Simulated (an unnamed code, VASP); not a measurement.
In3W: VASP beside the unnamed code

POSCAR

```
In3W
1.0
    4.4499120000      0.0000000000      0.0000000000
    0.0000000000      4.4499120000      0.0000000000
    0.0000000000      0.0000000000      4.4499120000
In W
3 1
Direct
    0.0000000000      0.5000000000      0.5000000000
    0.5000000000      0.0000000000      0.5000000000
    0.5000000000      0.5000000000      0.0000000000
    0.0000000000      0.0000000000      0.0000000000
```

File INCAR.step1:

```
PREC = Accurate
ENCUT = 400
EDIFF = 1E-5
ISMEAR = -1
SIGMA = 0.1
LREAL = False
LASPH = True
NELM = 120
ALGO = Normal
ISIF = 2
LWAVE = True
GGA = PE
NBANDS = 34
GGA_COMPAT = False
```

File INCAR.step2:

```
PREC = Accurate
ENCUT = 400
EDIFF = 1E-6
ISMEAR = -1
SIGMA = 0.1
LREAL = False
LASPH = True
NELM = 120
ALGO = Normal
ISIF = 2
LWAVE = False
LCHARG = True
GGA = PE
LHFCALC = True
HFSCREEN = 0.2079
PRECFOCK = Normal
LELF = True
LVHAR = True
ISTART = 1
NBANDS = 34
GGA_COMPAT = False
```

Contents of KPOINTS:

```
Automatic mesh
0
Gamma
  3 3 3
```

Input for the unnamed code:

```yaml
crystal:
  lattice:
    - [4.449912, 0.0, 0.0]
    - [0.0, 4.449912, 0.0]
    - [0.0, 0.0, 4.449912]
  atoms:
    - { symbol: In, position: [0.0, 0.5, 0.5] }
    - { symbol: In, position: [0.5, 0.0, 0.5] }
    - { symbol: In, position: [0.5, 0.5, 0.0] }
    - { symbol: W, position: [0.0, 0.0, 0.0] }
  symmetry: { tolerance: 0.0003 }
kpoints:
  mp_grid: { grid: [3, 3, 3], shift: [0, 0, 0] }
magnetization:
  spin_polarized: false
scf:
  occupations: { method: fermi_dirac }
hamiltonian:
  pseudopotentials: { kind: paw }
  xc: hse06
basis:
  ecutwfc: 420
  fft_grid_basis: typed
output:
  forces: true
  stress: true
  eigenvalues: true
  bader: true
  populations: true
  elf: true
  write_potential: true
  volumetric_format: npy
  dos:
    e_range: [-12, 8]
    de: 0.05
    projected: { site_lists: { In: [In], W: [W] } }
```

Alike in both runs: task single point; functional HSE06; k mesh 3 × 3 × 3; no spin polarisation.

|  | VASP | unnamed code |
| --- | --- | --- |
| version | VASP 6.6.1 | unnamed code |
| potentials or method | VASP PAW PBE potentials, release 64 (In_d, W_sv) | PAW plane waves |
| plane-wave cutoff (eV) | 400 | 420 |
| occupations | fermi-dirac, width 0.1 eV | fermi-dirac |
| valence electrons in the cell | 53 | 53 |

```csv
,VASP,unnamed code,unnamed code less VASP
pressure (GPa),-7.2,-7.1,+0.15
```

The unnamed code's warnings: filled band counts differ across k points, stress exchange threshold loose, stress scf threshold loose.

The k mesh is coarse, so the values compare programs but aren't converged. Spin-orbit coupling is off throughout.
